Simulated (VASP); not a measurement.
Input of a VASP 6.6.1 run:

INCAR

```
  ALGO = Normal
  DIPOL = 0.5 0.5 0.630
  EDIFF = 1E-6
  ENCUT = 400
  GGA = PE
  GGA_COMPAT = False
  IDIPOL = 3
  ISIF = 2
  ISMEAR = 0
  IVDW = 12
  LASPH = True
  LCHARG = True
  LDIPOL = True
  LELF = True
  LREAL = False
  LVACPOTAV = True
  LVHAR = True
  LWAVE = False
  NBANDS = 12
  NELM = 120
  NELMDL = -8
  PREC = Accurate
  SIGMA = 0.04
```

The input KPOINTS:

```
k-points
0
Gamma
  12 12 1
```

File POSCAR:

```
As
1.0
    3.6178544650      0.0000000000      0.0000000000
   -1.8089272325      3.1331538739      0.0000000000
    0.0000000000      0.0000000000     22.4800000000
As
2
Direct
    0.0000000000      0.0000000000      0.5995185194
    0.6666666667      0.3333333333      0.6610444221
```

Potentials or basis: VASP PAW PBE potentials, release 64 (As).

The run is started by

```bash
$ cat potpaw_PBE.64/As/POTCAR > POTCAR
$ mpirun -np 1 vasp_std > vasp.out
```

Q: Predict the largest force.

A: 0.116 eV/Å.

Q: Predict the dispersion energy per atom.

A: -0.206 eV.

Q: What does it give for the band gap on the k mesh?

A: 1.69 eV (least direct gap 1.92 eV).

Forces on the atoms (eV/Å):
```
As   0.000  0.000 -0.116
As   0.000  0.000  0.116
```

The PBE+D3(BJ) single point behind this (2 atoms in its input) took 1.7 min (wall time) on one MPI rank of Intel Xeon 8259CL. The host was shared, so the time is rough.
